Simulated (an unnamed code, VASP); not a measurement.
## One calculation of C, two programs

Contents of INCAR:

```
ALGO = Normal
EDIFF = 1E-7
EDIFFG = -0.05
ENCUT = 600
GGA = CA
GGA_COMPAT = False
IBRION = 2
ISIF = 3
ISMEAR = 0
LASPH = True
LCHARG = False
LREAL = False
LWAVE = False
NELM = 120
NELMIN = 4
NSW = 100
PREC = Accurate
SIGMA = 0.1
```

File KPOINTS:

```
k-points
0
Gamma
  10 10 10
```

POSCAR

```
C
1.0
    0.0000000000      1.7800000000      1.7800000000
    1.7800000000      0.0000000000      1.7800000000
    1.7800000000      1.7800000000      0.0000000000
C
2
Direct
    0.0000000000      0.0000000000      0.0000000000
    0.2500000000      0.2500000000      0.2500000000
```

Input for the unnamed code:

```yaml
crystal:
  lattice:
    - [0.0, 1.78, 1.78]
    - [1.78, 0.0, 1.78]
    - [1.78, 1.78, 0.0]
  atoms:
    - { symbol: C, position: [0.0, 0.0, 0.0] }
    - { symbol: C, position: [0.25, 0.25, 0.25] }
basis:
  ecutwfc: 420
kpoints:
  mp_grid: { grid: [10, 10, 10] }
hamiltonian:
  xc: lda
  pseudopotentials: { kind: paw, paw: { folder: soft_1 } }
scf:
  occupations: { method: gaussian, width: 0.1 }
output:
  forces: true
  stress: true
  eigenvalues: true
relax:
  adjacent_minimum: "off"
  f_tol: 0.05
  max_steps: 80
  cell: { stress_tol: 0.5 }
```

Alike in both runs: task relaxation of cell and atoms; functional LDA; k mesh 10 × 10 × 10; occupations gaussian, width 0.1 eV; no spin polarisation.

|  | VASP | unnamed code |
| --- | --- | --- |
| version | VASP 6.6.1 | unnamed code |
| potentials or method | VASP PAW LDA potentials, release 64 (C), cutoff 600 eV | scalar-relativistic, plane waves, PAW |
| valence electrons in the cell | 8 | 8 |

```tsv
	VASP	unnamed code	unnamed code less VASP
gap on the k mesh at the Fermi level, each at its own relaxed structure (eV)	4.20	4.21	+0.012
relaxed volume (Å³/atom)	5.52	5.51	-0.011
relaxed cell length with the largest relative difference (Å)	2.499	2.497	-0.0016
```

LDA's correlation is that of Perdew and Zunger in VASP and of Perdew and Wang (1992) in the unnamed code.

Cost of the runs:

- unnamed code: 0.45 s of wall time on 4 threads of an Intel Xeon 6975P-C (Granite Rapids), started by `dft run input.yaml --threads 4 --pin off --max-ram 10240MiB --backend cpu --events-out ev --progress --plain --runs-dir out`.

Each time is that of a single run on a shared host, so it is rough. The unnamed code's time covers its whole relaxation, of 4 steps. The unnamed code was a development build.
